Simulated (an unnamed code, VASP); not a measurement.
**One calculation of K, two programs**

File INCAR:

```
SYSTEM = K
ALGO = Fast
EDIFF = 1E-6
ENCUT = 520
GGA = PE
ISIF = 2
ISMEAR = 0
LASPH = .True.
LCHARG = .False.
LREAL = .False.
LWAVE = .False.
NBANDS = 16
NELM = 80
PREC = Accurate
SIGMA = 0.1
```

File KPOINTS:

```
k-points
0
Gamma
  6 6 6
  0 0 0
```

POSCAR

```
K
1.0
   -2.2081090471      2.2081090471      8.0458679461
    2.2081090471     -2.2081090471      8.0458679461
    2.2081090471      2.2081090471     -8.0458679461
K
2
Direct
    0.2438971736      0.7316614037      0.4633944289
    0.4975417459      0.5116891602      0.0040653567
```

Input for the unnamed code:

```yaml
crystal:
  lattice:
    - [-2.2081090471, 2.2081090471, 8.0458679461]
    - [2.2081090471, -2.2081090471, 8.0458679461]
    - [2.2081090471, 2.2081090471, -8.0458679461]
  atoms:
    - { symbol: K, position: [0.2438971736, 0.7316614037, 0.4633944289] }
    - { symbol: K, position: [0.4975417459, 0.5116891602, 0.0040653567] }
basis:
  ecutwfc: 420
kpoints:
  mp_grid: { grid: [6, 6, 6] }
hamiltonian:
  xc: pbe
scf:
  occupations: { method: gaussian, width: 0.1 }
output:
  forces: true
  stress: true
  eigenvalues: true
```

Alike in both runs: task single point; functional PBE; k mesh 6 × 6 × 6; occupations gaussian, width 0.1 eV; no spin polarisation.

```csv
,VASP,unnamed code
version,VASP 6.6.1,unnamed code
potentials or method,"VASP PAW PBE potentials, release 64 (K_sv), cutoff 520 eV","scalar-relativistic, plane waves, PAW"
valence electrons in the cell,18,18
```

VASP gave:

* gap on the k mesh at the Fermi level (eV): none
* pressure (GPa): -0.1
* traceless stress, the component that is largest in VASP (GPa): -0.06
* rms of the force components (eV/Å): 0.016

Task: Which values does the unnamed code return?

Result: gap on the k mesh at the Fermi level (eV): none; pressure (GPa): 0.0; traceless stress, the component that is largest in VASP (GPa): -0.06; rms of the force components (eV/Å): 0.016.

Atom by atom the forces differ by 0.000 eV/Å (rms over components). A gap of «none» marks a metal or a gap that the smearing closes. With one functional, cell and mesh, what is left measures potentials, basis and numerics.

Run times:

- unnamed code: 9.4 s of wall time on 1 thread (processor not recorded), started by `dft run input.yaml --threads 1 --pin off --max-ram 1331MiB --backend cpu --events-out ev --progress --plain --runs-dir out`.

Each time is that of a single run on a host shared with other jobs, which can slow it. A time includes anything else that the run computed. The unnamed code was a development build. These times show the scale of the cost.
